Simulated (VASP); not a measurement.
# BN (P6_3/mmc) in VASP: further runs

The runs below take BN through single point, relaxation of cell and atoms, with PBE+D3(BJ).

Everything below comes from runs of VASP 6.6.1. Logs are shortened: lines on timing, memory, paths and dates and some standing lists are left out, and cuts for length are marked.

## Step 1: The cell of the first run

Symmetry: P6_3/mmc, No. 194, hexagonal system. The conventional cell has a = 2.484 Å, b = 2.484 Å, c = 5.567 Å, α = 90.00°, β = 90.00°, γ = 120.00°. Within 1.9 Å of B (site symmetry -6m2) lie 3 N at 1.43 Å. Within 1.9 Å of N (site symmetry -6m2) lie 3 B at 1.43 Å.

## Step 2: Single point, PBE+D3(BJ)

Input file INCAR:

```
ALGO = Normal ; EDIFF = 1E-6
ENCUT = 600 ; GGA = PE
GGA_COMPAT = F ; ISIF = 2
ISMEAR = 0 ; IVDW = 12
LASPH = T ; LCHARG = T
LELF = T ; LREAL = F
LVHAR = T ; LWAVE = F
NBANDS = 16 ; NELM = 120
PREC = Accurate ; SIGMA = 0.02
```

Input file KPOINTS:

```
k-points
0
Gamma
  12 12 4
```

Input file POSCAR:

```
BN
1.0
    2.4842421377      0.0000000000      0.0000000000
   -1.2421210688      2.1514168004      0.0000000000
    0.0000000000      0.0000000000      5.5668136402
B N
2 2
Direct
    0.3333333333      0.6666666667      0.2500000000
    0.6666666667      0.3333333333      0.7500000000
    0.3333333333      0.6666666667      0.7500000000
    0.6666666667      0.3333333333      0.2500000000
```

Potentials or basis: VASP PAW PBE potentials, release 64 (B, N).

The run is started by

```
cat potpaw_PBE.64/B/POTCAR potpaw_PBE.64/N/POTCAR > POTCAR
mpirun -np 1 vasp_std > vasp.out
```

OUTCAR:

```text
EDIFF = 1E-6
   ENCUT = 600
   GGA = PE
   ISIF = 2
   ISMEAR = 0
   IVDW = 12
   LASPH = T
   LREAL = F
   NELM = 120
   PREC = Accurate
 IVDW          = 12

 ion  position               nearest neighbor table
   1  0.333  0.667  0.250-   4 1.43   4 1.43   4 1.43
   2  0.667  0.333  0.750-   3 1.43   3 1.43   3 1.43
   3  0.333  0.667  0.750-   2 1.43   2 1.43   2 1.43
   4  0.667  0.333  0.250-   1 1.43   1 1.43   1 1.43

  LATTYP: Found a hexagonal cell.
 ALAT       =     2.4842421377
 C/A-ratio  =     2.2408498575

  Lattice vectors:

 A1 = (   2.4842421377,   0.0000000000,   0.0000000000)
 A2 = (  -1.2421210688,   2.1514168004,   0.0000000000)
 A3 = (   0.0000000000,   0.0000000000,   5.5668136402)

Analysis of symmetry for initial positions (statically):
=====================================================================
 Subroutine PRICEL returns:
 Original cell was already a primitive cell.

 Routine SETGRP: Setting up the symmetry group for a
 hexagonal supercell.

 Subroutine GETGRP returns: Found 24 space group operations
 (whereof 12 operations were pure point group operations)
 out of a pool of 24 trial point group operations.

The static configuration has the point symmetry D_3d.
 The point group associated with its full space group is D_6h.

Analysis of symmetry for dynamics (positions and initial velocities):
=====================================================================
 Subroutine PRICEL returns:
 Original cell was already a primitive cell.

 Routine SETGRP: Setting up the symmetry group for a
 hexagonal supercell.

 Subroutine GETGRP returns: Found 24 space group operations
 (whereof 12 operations were pure point group operations)
 out of a pool of 24 trial point group operations.

The dynamic configuration has the point symmetry D_3d.
 The point group associated with its full space group is D_6h.

 Subroutine INISYM returns: Found 24 space group operations
 (whereof 12 operations are pure point group operations),
 and found     1 'primitive' translations

----------------------------------------------------------------------------------------

                                     Primitive cell

  volume of cell :      29.7526

  direct lattice vectors                    reciprocal lattice vectors
     2.484242138  0.000000000  0.000000000     0.402537251  0.232404990  0.000000000
    -1.242121069  2.151416800  0.000000000     0.000000000  0.464809980  0.000000000
     0.000000000  0.000000000  5.566813640     0.000000000  0.000000000  0.179635976

  length of vectors
     2.484242138  2.484242138  5.566813640     0.464809980  0.464809980  0.179635976

  position of ions in fractional coordinates (direct lattice)
     0.333333333  0.666666667  0.250000000
     0.666666667  0.333333333  0.750000000
     0.333333333  0.666666667  0.750000000
     0.666666667  0.333333333  0.250000000

  ion indices of the primitive-cell ions
   primitive index   ion index
                 1           1
                 2           2
                 3           3
                 4           4

----------------------------------------------------------------------------------------

 KPOINTS: k-points

Automatic generation of k-mesh.
 Grid dimensions read from file:
 generate k-points for:   12   12    4

 Generating k-lattice:

  Cartesian coordinates                     Fractional coordinates (reciprocal lattice)
     0.033544771  0.019367082  0.000000000     0.083333333  0.000000000  0.000000000
     0.000000000  0.038734165  0.000000000     0.000000000  0.083333333  0.000000000
     0.000000000  0.000000000  0.044908994     0.000000000  0.000000000  0.250000000

  Length of vectors
     0.038734165  0.038734165  0.044908994

  Shift w.r.t. Gamma in fractional coordinates (k-lattice)
     0.000000000  0.000000000  0.000000000

 Subroutine IBZKPT returns following result:
 ===========================================

 Found     57 irreducible k-points:

 Following reciprocal coordinates:
            Coordinates               Weight
  0.000000  0.000000  0.000000      1.000000
  0.083333  0.000000  0.000000      6.000000
  0.166667 -0.000000  0.000000      6.000000
  0.250000 -0.000000  0.000000      6.000000
  0.333333  0.000000  0.000000      6.000000
  0.416667  0.000000  0.000000      6.000000
[... 16 lines left out ...]
  0.250000 -0.000000  0.250000     12.000000
  0.333333  0.000000  0.250000     12.000000
 [... further k-points ...]
   k-points           NKPTS =     57   k-points in BZ     NKDIM =     57   number of bands    NBANDS=     16
   number of dos      NEDOS =    301   number of ions     NIONS =      4
   total plane-waves  NPLWV =  19200
   dimension x,y,z NGX =    20 NGY =   20 NGZ =   48
   dimension x,y,z NGXF=    40 NGYF=   40 NGZF=   96
   ions per type =               2   2
   NGX,Y,Z   is equivalent  to a cutoff of  13.38, 13.38, 14.33 a.u.
   NGXF,Y,Z  is equivalent  to a cutoff of  26.77, 26.77, 28.67 a.u.
 SYSTEM =  unknown system
   PREC   = accura    normal or accurate (medium, high low for compatibility)
   ISTART =      0    job   : 0-new  1-cont  2-samecut
   ICHARG =      2    charge: 1-file 2-atom 10-const
   ISPIN  =      1    spin polarized calculation?
   LNONCOLLINEAR =      F non collinear calculations
   LSORBIT =      F    spin-orbit coupling
   LASPH  =      T    aspherical Exc in radial PAW
   ENCUT  =  600.0 eV  44.10 Ry    6.64 a.u.   4.96  4.96 11.12*2*pi/ulx,y,z
   NELM   =    120;   NELMIN=  2; NELMDL= -5     # of ELM steps
   EDIFF  = 0.1E-05   stopping-criterion for ELM
   LREAL  =      F    real-space projection
   EDIFFG = 0.1E-04   stopping-criterion for IOM
   NSW    =      0    number of steps for IOM
   IBRION =     -1    ionic relax: 0-MD 1-quasi-New 2-CG
   NFREE  =      0    steps in history (QN), initial steepest desc. (CG)
   ISIF   =      2    stress and relaxation
   ISYM   =      2    0-nonsym 1-usesym 2-fastsym
   POTIM  = 0.5000    time-step for ionic-motion
   TEBEG  =    0.0;   TEEND  =   0.0 temperature during run
   PSTRESS=    0.0 pullay stress
   NELECT =      16.0000    total number of electrons
   NUPDOWN=      -1.0000    fix difference up-down
   EMIN   =  10.00;   EMAX   =-10.00  energy-range for DOS
   EFERMI =   0.00;   METHOD = LEGACY
   ISMEAR =     0;   SIGMA  =   0.02  broadening in eV -4-tet -1-fermi 0-gaus
   EFERMI_NEDOS =   21; number of points for ismear=-14 and -15
   IALGO  =     38    algorithm
   IMIX   =      4    mixing-type and parameters
     AMIX     =   0.40;   BMIX     =  1.00
     AMIX_MAG =   1.60;   BMIX_MAG =  1.00
  volume/ion in A,a.u.               =       7.44        50.20
  Fermi-wavevector in a.u.,A,eV,Ry     =   1.331291  2.515776 24.114104  1.772337
  Thomas-Fermi vector in A             =   2.460313
   LORBIT       =      0    0 simple, 1 ext, 2 COOP (PROOUT), +10 PAW based schemes
   GGA     = PE    functional components
   LHFCALC =     F    Hartree Fock is set to
   AEXX    =    0.0000 exact exchange contribution
   IVDW    =    12    specifies the selected vdW correction
   LEPSILON=     F    determine dielectric tensor
   LRPA    =     F    only Hartree local field effects (RPA)
 non-spin polarized calculation
 Gauss-broadening in eV      SIGMA  =   0.02
  energy-cutoff  :      600.00
  volume of cell :       29.75
 maximum number of plane-waves:      1020
 NGX is ok and might be reduce to    20

 number of electron      16.0000000 magnetization

 Free energy of the ion-electron system (eV)
  ---------------------------------------------------
  ext. energy  EPLUGINS =         0.00000000
  ---------------------------------------------------
  free energy    TOTEN  =       -34.83542005 eV

  energy without entropy =      -34.83542005  energy(sigma->0) =      -34.83542005

 E-fermi :   4.3403     XC(G=0): -11.2823

 val. band max:        4.1329884713   @ k =   0.2500   0.2500   0.0000
 cond. band min:       8.1514197227   @ k =   0.5000  -0.0000   0.2500
 fundamental gap:      4.0184312513
 Fermi energy:         4.3403425498

 k-point     1 :       0.0000    0.0000    0.0000
  band No.  band energies     occupation
      1     -14.3387      2.00000
      2     -13.3531      2.00000
      3      -3.3739      2.00000
      4       1.1993      2.00000
      5       2.6025      2.00000
      6       2.6025      2.00000
[... 8 lines left out ...]
     15      17.0944      0.00000
     16      17.1732      0.00000

 k-point     2 :       0.0833    0.0000    0.0000
  band No.  band energies     occupation
      1     -14.1962      2.00000
      2     -13.2233      2.00000
      3      -3.1815      2.00000
      4       1.3569      2.00000
      5       2.0269      2.00000
      6       2.2253      2.00000
[... 8 lines left out ...]
     15      16.5750      0.00000
     16      17.5400      0.00000

 k-point     3 :       0.1667   -0.0000    0.0000
  band No.  band energies     occupation
      1     -13.7755      2.00000
      2     -12.8424      2.00000
      3      -2.6106      2.00000
      4       0.5658      2.00000
      5       0.8155      2.00000
      6       1.6647      2.00000
[... 8 lines left out ...]
     15      18.2072      0.00000
     16      18.6037      0.00000

 k-point     4 :       0.2500   -0.0000    0.0000
  band No.  band energies     occupation
      1     -13.1005      2.00000
      2     -12.2402      2.00000
      3      -1.6833      2.00000
      4      -1.2888      2.00000
      5      -0.9706      2.00000
      6       0.9025      2.00000
[... 8 lines left out ...]
     15      20.1594      0.00000
     16      20.5174      0.00000
[... 324 lines left out ...]
 k-point    22 :       0.1667   -0.0000    0.2500
  band No.  band energies     occupation
      1     -13.6572      2.00000
      2     -13.0014      2.00000
      3      -2.0885      2.00000
      4       0.6072      2.00000
      5       0.6326      2.00000
      6       1.1332      2.00000
[... 8 lines left out ...]
     15      18.1418      0.00000
     16      18.2561      0.00000

 k-point    23 :       0.2500   -0.0000    0.2500
  band No.  band energies     occupation
      1     -12.9901      2.00000
      2     -12.3847      2.00000
      3      -1.4533      2.00000
      4      -1.0482      2.00000
      5      -0.9554      2.00000
      6       0.9390      2.00000
[... 8 lines left out ...]
     15      20.2024      0.00000
     16      20.4538      0.00000

 k-point    24 :       0.3333    0.0000    0.2500
  band No.  band energies     occupation
      1     -12.1352      2.00000
      2     -11.6161      2.00000
      3      -3.1054      2.00000
      4      -2.8394      2.00000
      5       0.0535      2.00000
      6       0.2904      2.00000
[... 8 lines left out ...]
     15      22.0777      0.00000
     16      22.8133      0.00000

 [... further k-points ...]

------------------------ aborting loop because EDIFF is reached ----------------------------------------

 Edisp (eV)   -0.70393

 E8    (eV) :    -0.2094

  FORCE on cell =-STRESS in cart. coord.  units (eV):
  Direction    XX          YY          ZZ          XY          YZ          ZX
  --------------------------------------------------------------------------------------
  -------------------------------------------------------------------------------------
  Total       2.26299     2.26299     2.27243     0.00000    -0.00000     0.00000
  in kB     121.86198   121.86198   122.37014     0.00000    -0.00000     0.00000
  external pressure =      122.03 kB  Pullay stress =        0.00 kB

 VOLUME and BASIS-vectors are now :
 -----------------------------------------------------------------------------
  energy-cutoff  :      600.00
  volume of cell :       29.75
      direct lattice vectors                 reciprocal lattice vectors
     2.484242138  0.000000000  0.000000000     0.402537251  0.232404990  0.000000000
    -1.242121069  2.151416800  0.000000000     0.000000000  0.464809980  0.000000000
     0.000000000  0.000000000  5.566813640     0.000000000  0.000000000  0.179635976

 POSITION                                       TOTAL-FORCE (eV/Angst)
 -----------------------------------------------------------------------------------
     -0.00000      1.43428      1.39170         0.000000     -0.000000      0.000000
      1.24212      0.71714      4.17511        -0.000000      0.000000      0.000000
     -0.00000      1.43428      4.17511         0.000000     -0.000000      0.000000
      1.24212      0.71714      1.39170         0.000000      0.000000      0.000000
 -----------------------------------------------------------------------------------
    total drift:                                0.000000     -0.000000      0.000000

  FREE ENERGIE OF THE ION-ELECTRON SYSTEM (eV)
  ---------------------------------------------------
  free  energy   TOTEN  =       -35.5393490432 eV

  energy  without entropy=      -35.5393490432  energy(sigma->0) =      -35.53934904
```

It took 30 s on 1 thread of Intel Xeon (Emerald Rapids), shared host; peak memory 0.18 GiB.

Results:

```
Free energy                : -35.5393 eV
Pressure                   : 12.2 GPa
Band gap on the k mesh     : 4.02 eV (least direct gap 4.34 eV)
Dispersion energy per atom : -0.176 eV
```

Caveat: the cell stands under pressure. A k mesh can miss the band edges.

## Step 3: Relaxation of cell and atoms, PBE+D3(BJ), target pressure 12.5 GPa, at which the enthalpy is minimised

Input file INCAR:

```
SYSTEM = BN
PREC = Accurate ; ENCUT = 600
EDIFF = 1E-7 ; ISMEAR = 0
SIGMA = 0.02 ; LREAL = .False.
LASPH = .True. ; NELM = 120
ALGO = Normal ; ISIF = 3
LWAVE = .False. ; LCHARG = .False.
GGA = PE ; IVDW = 12
IBRION = 2 ; NSW = 100
EDIFFG = -0.002 ; PSTRESS = 125.0
GGA_COMPAT = .False. ; NELMIN = 4
```

Input file KPOINTS:

```
Automatic mesh
0
Gamma
  12 12 4
  0 0 0
```

POSCAR is that of step 2.

Potentials or basis: VASP PAW PBE potentials, release 64 (B, N).

The run is started by

```
cat potpaw_PBE.64/B/POTCAR potpaw_PBE.64/N/POTCAR > POTCAR
mpirun -np 1 vasp_std > vasp.out
```

Run time: 2.5 min. Hardware: 1 thread of Intel Xeon (Emerald Rapids), shared host; peak memory 0.17 GiB.

Results (log left out):

```
Free energy                                                : -35.5330 eV
Relaxed volume                                             : 7.42 Å³/atom
Relaxed cell                                               : a = 2.484 Å, b = 2.484 Å, c = 5.554 Å, α = 90.00°, β = 90.00°, γ = 120.00°
Space group after relaxing (to 0.1 Å)                      : P6_3/mmc (No. 194)
Energy change on relaxing (the run minimises the enthalpy) : +1.6 meV/atom
Ionic steps                                                : 7
Pressure after relaxing                                    : 12.5 GPa
Band gap on the k mesh                                     : 4.01 eV (least direct gap 4.35 eV)
Dispersion energy per atom                                 : -0.177 eV
```

Step by step:
```csv
step,energy change (eV),largest force (eV/Å),pressure (GPa),volume (Å³)
1,0.0000,0.0000,12.20,29.75
2,0.0048,0.0000,12.91,29.69
3,0.0020,0.0000,12.50,29.73
4,0.0033,0.0000,12.52,29.71
5,0.0055,0.0000,12.53,29.68
6,0.0058,0.0000,12.53,29.68
7,0.0064,0.0000,12.54,29.67
```

Final structure:
```
CELL_PARAMETERS angstrom
2.48370 0.00000 0.00000
-1.24185 2.15095 0.00000
0.00000 0.00000 5.55379
ATOMIC_POSITIONS crystal
B 0.33333 0.66667 0.25000
B 0.66667 0.33333 0.75000
N 0.33333 0.66667 0.75000
N 0.66667 0.33333 0.25000
```

Levels at points of the mesh, in eV from the valence-band top:
```tsv
k point	band 5	band 6	band 7	band 8	band 9	band 10	band 11	band 12
(0.00, 0.00, 0.00)	-1.54	-1.54	-1.35	-1.35	6.77	11.38	11.38	11.84
(0.50, 0.00, 0.00)	-4.47	-4.18	-2.47	-0.25	4.10	6.71	9.70	9.96
(0.00, 0.00, 0.50)	-1.45	-1.45	-1.45	-1.45	10.04	10.04	11.60	11.60
(0.50, 0.00, 0.50)	-4.32	-4.32	-1.14	-1.14	4.60	4.60	10.11	10.11
```

Caveat: the cell is relaxed towards a set pressure, so the run minimises the enthalpy, not the energy.
